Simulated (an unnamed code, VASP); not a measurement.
TaN: VASP beside the unnamed code

```
CELL_PARAMETERS angstrom
0.00000 2.17900 2.13542
2.17900 0.00000 2.13542
2.17900 2.17900 0.00000
ATOMIC_POSITIONS crystal
Ta 0.50000 0.50000 0.50000
N 0.00000 0.00000 0.00000
```

Change from the starting cell: zz strain of -2 %, PAW files.

Alike in both runs: task electric field gradients; functional PBE; k mesh 9 × 9 × 9; occupations fermi-dirac, width 0.02 eV; no spin polarisation.

```csv
,VASP,unnamed code
version,VASP 6.6.1,unnamed code
potentials or method,"VASP PAW PBE potentials, release 64 (Ta_pv, N)","PAW with the unnamed code's default frozen-core files, scalar-relativistic"
plane-wave cutoff (eV),520,420
valence electrons in the cell,16,18
```

The unnamed code gave:

* pressure (GPa): 23.1
* traceless stress, the component that is largest in VASP (GPa): 10.53
* size of Vzz on the site where it differs most (V/Å²): 111.1

Problem. What did VASP give for the same quantities?

Solution. Pressure (GPa): 24.2; traceless stress, the component that is largest in VASP (GPa): 10.50; size of Vzz on the site where it differs most (V/Å²): 100.9.

VASP's potentials hold 16 valence electrons a cell and the unnamed code's 18, so a difference there can come from the potentials and not from the codes.

Spin-orbit coupling is off throughout.

Cost of the runs:

|  | VASP | unnamed code |
| --- | --- | --- |
| wall time | not given | 2.5 s |
| run on | 1 core | 1 thread |
| processor | Intel Xeon 8259CL | Intel Xeon Platinum 8488C (Sapphire Rapids) |
| launch command | `mpirun -np 1 vasp_std > vasp.out` | `dft run input.yaml --threads 1 --pin off --max-ram 3072MiB --backend cpu --events-out ev --progress --plain --runs-dir out` |

Each time is that of a single run on a shared host, so it is rough. A run may also have computed things that aren't shown. The unnamed code was a development build. These times show the scale of the cost.
